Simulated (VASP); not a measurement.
**Se: single point with PBE**

Se:

```xyz
1
Lattice="3.1321 0.0000 0.0000 -1.5660 2.7125 0.0000 0.0000 0.0000 2.6194" Properties=species:S:1:pos:R:3 pbc="T T T"
Se    0.0000    0.0000    0.0000
```

This isn't the form of Se at room conditions, which is trigonal, of chains.

```yaml
Program: VASP 6.6.1
Task: single point
Functional: PBE
Potentials_or_basis: VASP PAW PBE potentials, release 64 (Se)
Cutoff: 500 eV
k_mesh: 16 × 16 × 15
Occupations: fermi-dirac, width 0.1 eV
Spin: no spin polarisation
Dipole_correction: no
Further_INCAR_settings: ALGO = Normal; EDIFF = 1e-06; NBANDS = 9
```

```
Pressure               : 0.0 GPa
Band gap on the k mesh : zero (bands 3 and 4 overlap by 5.77 eV)
```

Levels at points of the mesh, in eV from the Fermi level:
| k point | band 1 | band 2 | band 3 | band 4 | band 5 | band 6 | band 7 |
| --- | --- | --- | --- | --- | --- | --- | --- |
| (0.00, 0.00, 0.00) | -15.78 | 1.08 | 1.08 | 3.93 | 7.32 | 10.51 | 10.95 |
| (0.50, 0.00, 0.00) | -13.76 | -6.23 | -0.78 | 5.20 | 5.76 | 13.00 | 16.41 |

Run time: 22 s on 1 thread of Intel Xeon 8481C (shared host), peak memory 0.16 GiB.
